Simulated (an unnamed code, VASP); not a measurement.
**KF in VASP and in the unnamed code**

File POSCAR:

```
KF
1.0
    0.0000000000      2.6544134050      2.6544134050
    2.6544134050      0.0000000000      2.6544134050
    2.6544134050      2.6544134050      0.0000000000
K F
1 1
Direct
    0.0000000000      0.0000000000      0.0000000000
    0.5000000000      0.5000000000      0.5000000000
```

INCAR.step1

```
PREC     = Accurate       # precision mode
ENCUT    = 520            # plane-wave cutoff, eV
ISMEAR   = -1             # smearing method
SIGMA    = 0.02           # smearing width, eV
LREAL    = F              # projectors in reciprocal space
LASPH    = T              # aspherical terms in the spheres
NELM     = 80             # most SCF steps
NBANDS   = 15             # bands
GGA      = PE             # functional
ALGO     = Normal         # electronic algorithm
EDIFF    = 1E-4           # SCF threshold, eV
LWAVE    = T              # write WAVECAR
LCHARG   = F              # write CHGCAR
```

File INCAR.step2:

```
PREC     = Accurate       # precision mode
ENCUT    = 520            # plane-wave cutoff, eV
EDIFF    = 1E-8           # SCF threshold, eV
ISMEAR   = -1             # smearing method
SIGMA    = 0.02           # smearing width, eV
LREAL    = F              # projectors in reciprocal space
LASPH    = T              # aspherical terms in the spheres
NELM     = 80             # most SCF steps
ALGO     = Normal         # electronic algorithm
ISIF     = 2              # what is computed and relaxed
LWAVE    = F              # write WAVECAR
LCHARG   = F              # write CHGCAR
METAGGA  = R2SCAN         # meta-GGA
LMIXTAU  = T            
LEFG     = T            
NBANDS   = 15             # bands
ISTART   = 1
```

Contents of KPOINTS:

```
regular mesh
0
Gamma
  7 7 7
```

Input for the unnamed code:

```yaml
crystal:
  lattice:
    - [0.0, 2.654413405, 2.654413405]
    - [2.654413405, 0.0, 2.654413405]
    - [2.654413405, 2.654413405, 0.0]
  atoms:
    - { symbol: K, position: [0.0, 0.0, 0.0] }
    - { symbol: F, position: [0.5, 0.5, 0.5] }
kpoints:
  mp_grid: { grid: [7, 7, 7] }
scf:
  occupations: { method: fermi_dirac, width: 0.02 }
hamiltonian:
  xc: r2scan
  pseudopotentials: { kind: paw }
output:
  forces: true
  stress: true
  eigenvalues: true
  efg: { contact_densities: true }
```

Alike in both runs: task electric field gradients; functional r2SCAN; k mesh 7 × 7 × 7; occupations fermi-dirac, width 0.02 eV; no spin polarisation.

|  | VASP | unnamed code |
| --- | --- | --- |
| version | VASP 6.6.1 | unnamed code |
| potentials or method | VASP PAW PBE potentials, release 64 (K_sv, F) | PAW with the unnamed code's default frozen-core files, scalar-relativistic |
| plane-wave cutoff (eV) | 520 | 500 |
| valence electrons in the cell | 16 | 16 |

```csv
,VASP,unnamed code,unnamed code less VASP
gap on the k mesh at the Fermi level (eV),6.94,6.94,+0.001
pressure (GPa),0.2,0.2,+0.04
```

VASP's potentials were made for PBE, not for r2SCAN.
